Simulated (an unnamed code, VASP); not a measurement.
Two plane-wave programs on AlCd2O

```
CELL_PARAMETERS angstrom
3.76985 0.00000 0.00000
0.00000 3.76985 0.00000
0.00000 0.00000 5.30371
ATOMIC_POSITIONS crystal
Al 0.00000 0.00000 0.50000
Cd 0.50000 0.50000 0.00000
Cd 0.00000 0.00000 0.00000
O 0.50000 0.50000 0.50000
```

Alike in both runs: functional PBE; k mesh 6 × 6 × 4; occupations gaussian, width 0.1 eV; no spin polarisation.

The unnamed code relaxed the structure, and its values are those at the end. VASP's run is a single point on that final structure, the one shown.

|  | VASP | unnamed code |
| --- | --- | --- |
| version | VASP 6.6.1 | unnamed code |
| potentials or method | VASP PAW PBE potentials, release 64 (Al, Cd, O) | scalar-relativistic, plane waves, PAW |
| plane-wave cutoff (eV) | 520 | 420 |
| valence electrons in the cell | 33 | 49 |

VASP gave:

| Quantity | Value |
| --- | --- |
| gap on the k mesh at the Fermi level (eV) | none |
| pressure (GPa) | 0.4 |

Question: Which values does the unnamed code return?

Answer: gap on the k mesh at the Fermi level (eV): none; pressure (GPa): 0.0.

A gap of «none» marks a metal or a gap that the smearing closes. VASP's potentials hold 33 valence electrons a cell and the unnamed code's 49, so a difference there can come from the potentials and not from the codes.

How long it took:

|  | unnamed code | VASP |
| --- | --- | --- |
| wall time | 45 s | not given |
| run on | 1 thread | 1 core |
| processor | Arm Neoverse V1 | Intel Xeon 6975P-C (Granite Rapids) |
| launch command | `dft run input.yaml --threads 1 --pin off --max-ram 2048MiB --backend cpu --events-out ev --progress --plain --runs-dir out` | `mpirun -np 1 vasp_std > vasp.out` |

Each time is that of a single run on a host shared with other jobs, which can slow it. The unnamed code's time covers its whole relaxation, of 15 steps. The unnamed code was a development build.
